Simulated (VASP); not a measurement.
# Mg3ZnS4: single point with PBE

Mg3ZnS4:

```
Mg S Zn
1.0
    -2.76094    2.76094    5.51317
     2.76094   -2.76094    5.51317
     2.76094    2.76094   -5.51317
Mg S Zn
3 4 1
Direct
  0.75000 0.25000 0.50000
  0.50000 0.50000 0.00000
  0.25000 0.75000 0.50000
  0.12071 0.63495 0.00000
  0.87929 0.87929 0.51424
  0.63495 0.12071 0.00000
  0.36505 0.36505 0.48576
  0.00000 0.00000 0.00000
```

- Program: VASP 6.6.1
- Task: single point
- Functional: PBE
- Potentials or basis: VASP PAW PBE potentials, release 64 (Mg, S, Zn)
- Cutoff: 520 eV
- k mesh: 6 × 6 × 6
- Occupations: gaussian, width 0.01 eV
- Spin: no spin polarisation
- Dipole correction: no
- Further INCAR settings: ALGO = Normal; EDIFF = 1e-06; NBANDS = 31

- Pressure: 4.1 GPa
- Largest force: 0.037 eV/Å
- Band gap on the k mesh: 3.28 eV

Forces in eV/Å, atoms in the order of the input:
```
Mg   0.000  0.000  0.000
Mg   0.000  0.000  0.000
Mg   0.000  0.000  0.000
S   -0.024  0.024 -0.016
S   -0.024 -0.024  0.016
S    0.024 -0.024 -0.016
S    0.024  0.024  0.016
Zn   0.000  0.000  0.000
```

Levels at points of the mesh, in eV from the valence-band top:
```tsv
k point	band 19	band 20	band 21	band 22	band 23	band 24
(0.00, 0.00, 0.00)	0.00	0.00	0.00	3.28	3.67	5.23
(0.50, 0.00, 0.00)	-0.90	-0.65	-0.41	5.43	5.63	5.63
(0.50, 0.50, 0.00)	-0.45	-0.44	-0.42	4.23	5.19	5.95
(0.50, 0.50, 0.50)	-0.96	-0.58	-0.58	3.71	3.71	4.49
```

Wall time 3.4 min on 1 thread of AMD EPYC 7R13 Processor (Zen 3) (shared host), peak memory 0.4 GiB.

Caveat: the cell stands under pressure. A k mesh can miss the band edges.
